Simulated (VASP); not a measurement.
# MnNiB3 (Pm-3m) in VASP: further runs

The runs below take MnNiB3 through single point, relaxation of cell and atoms, with PBE.

All numbers are computed with VASP 6.6.1; they aren't measurements. Logs are shortened: lines on timing, memory, paths and dates and some standing lists are left out, and cuts for length are marked.

### Step 1. The cell of the first run

It takes space group Pm-3m (No. 221, cubic). Conventional cell: a = 3.721 Å, b = 3.721 Å, c = 3.721 Å, α = 90.00°, β = 90.00°, γ = 90.00°. Mn (site symmetry m-3m) has 6 B at 1.86 Å within 2.5 Å. Ni (site symmetry m-3m) has 12 B at 2.63 Å and 8 Mn at 3.22 Å within 3.5 Å. Within 2.5 Å of B (site symmetry 4/mmm) lie 2 Mn at 1.86 Å.

The cell was generated, and may not be a known phase.

### Step 2. Single point, PBE

Input file INCAR:

```
PREC     = Accurate       # precision mode
ENCUT    = 520            # plane-wave cutoff, eV
EDIFF    = 1E-7           # SCF threshold, eV
ISMEAR   = 0              # smearing method
SIGMA    = 0.1            # smearing width, eV
LREAL    = False          # projectors in reciprocal space
LASPH    = True           # aspherical terms in the spheres
NELM     = 60             # most SCF steps
ALGO     = Normal         # electronic algorithm
ISIF     = 2              # what is computed and relaxed
LWAVE    = False          # write WAVECAR
LCHARG   = False          # write CHGCAR
GGA      = PE             # functional
NBANDS   = 24             # bands
```

Input file KPOINTS:

```
Automatic mesh
0
Gamma
  10 10 10
```

Input file POSCAR:

```
MnNiB3
1.0
    3.7205729621      0.0000000000      0.0000000000
    0.0000000000      3.7205729621      0.0000000000
    0.0000000000      0.0000000000      3.7205729621
Mn Ni B
1 1 3
Direct
    0.5000000000      0.5000000000      0.5000000000
    0.0000000000      0.0000000000      0.0000000000
    0.0000000000      0.5000000000      0.5000000000
    0.5000000000      0.5000000000      0.0000000000
    0.5000000000      0.0000000000      0.5000000000
```

Potentials or basis: VASP PAW PBE potentials, release 64 (Mn_pv, Ni, B).

On the command line:

```sh
cat potpaw_PBE.64/Mn_pv/POTCAR potpaw_PBE.64/Ni/POTCAR potpaw_PBE.64/B/POTCAR > POTCAR
mpirun -np 1 vasp_std > vasp.out
```

OUTCAR:

```text
PREC = Accurate
   ENCUT = 520
   EDIFF = 1E-7
   ISMEAR = 0
   LREAL = False
   LASPH = True
   NELM = 60
   ISIF = 2
   GGA = PE

 ion  position               nearest neighbor table
   1  0.500  0.500  0.500-   3 1.86   4 1.86   5 1.86   4 1.86   5 1.86   3 1.86
   2  0.000  0.000  0.000-
   3  0.000  0.500  0.500-   1 1.86   1 1.86
   4  0.500  0.500  0.000-   1 1.86   1 1.86
   5  0.500  0.000  0.500-   1 1.86   1 1.86

  LATTYP: Found a simple cubic cell.
 ALAT       =     3.7205729621

  Lattice vectors:

 A1 = (   3.7205729621,   0.0000000000,   0.0000000000)
 A2 = (   0.0000000000,   3.7205729621,   0.0000000000)
 A3 = (   0.0000000000,   0.0000000000,   3.7205729621)

Analysis of symmetry for initial positions (statically):
=====================================================================
 Subroutine PRICEL returns:
 Original cell was already a primitive cell.

 Routine SETGRP: Setting up the symmetry group for a
 simple cubic supercell.

 Subroutine GETGRP returns: Found 48 space group operations
 (whereof 48 operations were pure point group operations)
 out of a pool of 48 trial point group operations.

The static configuration has the point symmetry O_h .

Analysis of symmetry for dynamics (positions and initial velocities):
=====================================================================
 Subroutine PRICEL returns:
 Original cell was already a primitive cell.

 Routine SETGRP: Setting up the symmetry group for a
 simple cubic supercell.

 Subroutine GETGRP returns: Found 48 space group operations
 (whereof 48 operations were pure point group operations)
 out of a pool of 48 trial point group operations.

The dynamic configuration has the point symmetry O_h .

 Subroutine INISYM returns: Found 48 space group operations
 (whereof 48 operations are pure point group operations),
 and found     1 'primitive' translations

----------------------------------------------------------------------------------------

                                     Primitive cell

  volume of cell :      51.5026

  direct lattice vectors                    reciprocal lattice vectors
     3.720572962  0.000000000  0.000000000     0.268775807  0.000000000  0.000000000
     0.000000000  3.720572962  0.000000000     0.000000000  0.268775807  0.000000000
     0.000000000  0.000000000  3.720572962     0.000000000  0.000000000  0.268775807

  length of vectors
     3.720572962  3.720572962  3.720572962     0.268775807  0.268775807  0.268775807

  position of ions in fractional coordinates (direct lattice)
     0.500000000  0.500000000  0.500000000
     0.000000000  0.000000000  0.000000000
     0.000000000  0.500000000  0.500000000
     0.500000000  0.500000000  0.000000000
     0.500000000  0.000000000  0.500000000

  ion indices of the primitive-cell ions
   primitive index   ion index
                 1           1
                 2           2
                 3           3
                 4           4
                 5           5

----------------------------------------------------------------------------------------

 KPOINTS: Automatic mesh

Automatic generation of k-mesh.
 Grid dimensions read from file:
 generate k-points for:   10   10   10

 Generating k-lattice:

  Cartesian coordinates                     Fractional coordinates (reciprocal lattice)
     0.026877581  0.000000000  0.000000000     0.100000000  0.000000000  0.000000000
     0.000000000  0.026877581  0.000000000     0.000000000  0.100000000  0.000000000
     0.000000000  0.000000000  0.026877581     0.000000000  0.000000000  0.100000000

  Length of vectors
     0.026877581  0.026877581  0.026877581

  Shift w.r.t. Gamma in fractional coordinates (k-lattice)
     0.000000000  0.000000000  0.000000000

 Subroutine IBZKPT returns following result:
 ===========================================

 Found     56 irreducible k-points:

 Following reciprocal coordinates:
            Coordinates               Weight
  0.000000  0.000000  0.000000      1.000000
  0.100000  0.000000  0.000000      6.000000
  0.200000  0.000000  0.000000      6.000000
  0.300000  0.000000  0.000000      6.000000
  0.400000  0.000000  0.000000      6.000000
  0.500000  0.000000  0.000000      3.000000
[... 16 lines left out ...]
  0.200000  0.100000  0.100000     24.000000
  0.300000  0.100000  0.100000     24.000000
 [... further k-points ...]
   k-points           NKPTS =     56   k-points in BZ     NKDIM =     56   number of bands    NBANDS=     24
   number of dos      NEDOS =    301   number of ions     NIONS =      5
   total plane-waves  NPLWV =  21952
   dimension x,y,z NGX =    28 NGY =   28 NGZ =   28
   dimension x,y,z NGXF=    56 NGYF=   56 NGZF=   56
   ions per type =               1   1   3
   NGX,Y,Z   is equivalent  to a cutoff of  12.51, 12.51, 12.51 a.u.
   NGXF,Y,Z  is equivalent  to a cutoff of  25.02, 25.02, 25.02 a.u.
 SYSTEM =  unknown system
   PREC   = accura    normal or accurate (medium, high low for compatibility)
   ISTART =      0    job   : 0-new  1-cont  2-samecut
   ICHARG =      2    charge: 1-file 2-atom 10-const
   ISPIN  =      1    spin polarized calculation?
   LNONCOLLINEAR =      F non collinear calculations
   LSORBIT =      F    spin-orbit coupling
   LASPH  =      T    aspherical Exc in radial PAW
   ENCUT  =  520.0 eV  38.22 Ry    6.18 a.u.   6.92  6.92  6.92*2*pi/ulx,y,z
   NELM   =     60;   NELMIN=  2; NELMDL= -5     # of ELM steps
   EDIFF  = 0.1E-06   stopping-criterion for ELM
   LREAL  =      F    real-space projection
   EDIFFG = 0.1E-05   stopping-criterion for IOM
   NSW    =      0    number of steps for IOM
   IBRION =     -1    ionic relax: 0-MD 1-quasi-New 2-CG
   NFREE  =      0    steps in history (QN), initial steepest desc. (CG)
   ISIF   =      2    stress and relaxation
   ISYM   =      2    0-nonsym 1-usesym 2-fastsym
   POTIM  = 0.5000    time-step for ionic-motion
   TEBEG  =    0.0;   TEEND  =   0.0 temperature during run
   PSTRESS=    0.0 pullay stress
   NELECT =      32.0000    total number of electrons
   NUPDOWN=      -1.0000    fix difference up-down
   EMIN   =  10.00;   EMAX   =-10.00  energy-range for DOS
   EFERMI =   0.00;   METHOD = LEGACY
   ISMEAR =     0;   SIGMA  =   0.10  broadening in eV -4-tet -1-fermi 0-gaus
   EFERMI_NEDOS =   21; number of points for ismear=-14 and -15
   IALGO  =     38    algorithm
   IMIX   =      4    mixing-type and parameters
     AMIX     =   0.40;   BMIX     =  1.00
     AMIX_MAG =   1.60;   BMIX_MAG =  1.00
  volume/ion in A,a.u.               =      10.30        69.51
  Fermi-wavevector in a.u.,A,eV,Ry     =   1.396953  2.639858 26.551450  1.951477
  Thomas-Fermi vector in A             =   2.520256
   LORBIT       =      0    0 simple, 1 ext, 2 COOP (PROOUT), +10 PAW based schemes
   GGA     = PE    functional components
   LHFCALC =     F    Hartree Fock is set to
   AEXX    =    0.0000 exact exchange contribution
   IVDW    =     0    specifies the selected vdW correction
   LEPSILON=     F    determine dielectric tensor
   LRPA    =     F    only Hartree local field effects (RPA)
 non-spin polarized calculation
 Gauss-broadening in eV      SIGMA  =   0.10
  energy-cutoff  :      520.00
  volume of cell :       51.50
 maximum number of plane-waves:      1406
 NGX is ok and might be reduce to    28
   NGX = 13   NGY = 13   NGZ = 13

 number of electron      31.9999993 magnetization

 Free energy of the ion-electron system (eV)
  ---------------------------------------------------
  ext. energy  EPLUGINS =         0.00000000
  ---------------------------------------------------
  free energy    TOTEN  =       -29.51592537 eV

  energy without entropy =      -29.49792261  energy(sigma->0) =      -29.50692399

 E-fermi :   6.2223     XC(G=0): -11.8016

 val. band max:        6.2126679053   @ k =   0.5000   0.5000   0.3000
 cond. band min:       6.2230375408   @ k =   0.2000   0.1000   0.1000
 fundamental gap:      0.0103696355
 Fermi energy:         6.2222896899

 k-point     1 :       0.0000    0.0000    0.0000
  band No.  band energies     occupation
      1     -41.1410      2.00000
      2     -41.1410      2.00000
      3     -41.1410      2.00000
      4      -4.8814      2.00000
      5       0.7604      2.00000
      6       0.7604      2.00000
[... 16 lines left out ...]
     23      10.9108      0.00000
     24      11.6207      0.00000

 k-point     2 :       0.1000    0.0000    0.0000
  band No.  band energies     occupation
      1     -41.1410      2.00000
      2     -41.1410      2.00000
      3     -41.1406      2.00000
      4      -4.7844      2.00000
      5       0.6306      2.00000
      6       0.8028      2.00000
[... 16 lines left out ...]
     23      10.9690      0.00000
     24      11.5739      0.00000

 k-point     3 :       0.2000    0.0000    0.0000
  band No.  band energies     occupation
      1     -41.1408      2.00000
      2     -41.1408      2.00000
      3     -41.1396      2.00000
      4      -4.4970      2.00000
      5       0.1908      2.00000
      6       0.9216      2.00000
[... 16 lines left out ...]
     23      11.4694      0.00000
     24      11.4694      0.00000
[... 514 lines left out ...]
 k-point    23 :       0.2000    0.1000    0.1000
  band No.  band energies     occupation
      1     -41.1403      2.00000
      2     -41.1403      2.00000
      3     -41.1395      2.00000
      4      -4.3057      2.00000
      5       0.2854      2.00000
      6       0.7782      2.00000
[... 16 lines left out ...]
     23      10.8705      0.00000
     24      12.2725      0.00000

 k-point    24 :       0.3000    0.1000    0.1000
  band No.  band energies     occupation
      1     -41.1401      2.00000
      2     -41.1401      2.00000
      3     -41.1383      2.00000
      4      -3.8456      2.00000
      5      -0.4147      2.00000
      6       0.9551      2.00000
[... 16 lines left out ...]
     23      10.9215      0.00000
     24      12.5813      0.00000

 [... further k-points ...]

------------------------ aborting loop because EDIFF is reached ----------------------------------------

  FORCE on cell =-STRESS in cart. coord.  units (eV):
  Direction    XX          YY          ZZ          XY          YZ          ZX
  --------------------------------------------------------------------------------------
  -------------------------------------------------------------------------------------
  Total       -0.0076179     -0.0076179     -0.0076179     -0.0000000     -0.0000000      0.0000000
  in kB       -0.2369820     -0.2369820     -0.2369820     -0.0000000     -0.0000000      0.0000000
  external PRESSURE =      -0.2369820 kB  Pullay stress =       0.0000000 kB

 VOLUME and BASIS-vectors are now :
 -----------------------------------------------------------------------------
  energy-cutoff  :      520.00
  volume of cell :       51.50
      direct lattice vectors                 reciprocal lattice vectors
     3.720572962  0.000000000  0.000000000     0.268775807  0.000000000  0.000000000
     0.000000000  3.720572962  0.000000000     0.000000000  0.268775807  0.000000000
     0.000000000  0.000000000  3.720572962     0.000000000  0.000000000  0.268775807

 POSITION                                       TOTAL-FORCE (eV/Angst)
 -----------------------------------------------------------------------------------
      1.86029      1.86029      1.86029         0.000000      0.000000      0.000000
      0.00000      0.00000      0.00000         0.000000      0.000000      0.000000
      0.00000      1.86029      1.86029         0.000000      0.000000      0.000000
      1.86029      1.86029      0.00000         0.000000      0.000000      0.000000
      1.86029      0.00000      1.86029         0.000000      0.000000      0.000000
 -----------------------------------------------------------------------------------
    total drift:                                0.000000      0.000000      0.000000

  FREE ENERGIE OF THE ION-ELECTRON SYSTEM (eV)
  ---------------------------------------------------
  free  energy   TOTEN  =       -29.5159253708 eV

  energy  without entropy=      -29.4979226095  energy(sigma->0) =      -29.50692399
```

It took 60 s on 1 thread of Intel Xeon Platinum 8488C (Sapphire Rapids), shared host; peak memory 0.2 GiB.

Results:

* Free energy: -29.5159 eV
* Pressure: 0.0 GPa
* Band gap on the k mesh: zero (bands 16 and 17 overlap by 0.93 eV)

Caveat: the run has no spin polarisation.

(Part 1 of 3 ends here.)

The gap in the log of VASP goes by the Fermi energy; the results here count the filled bands.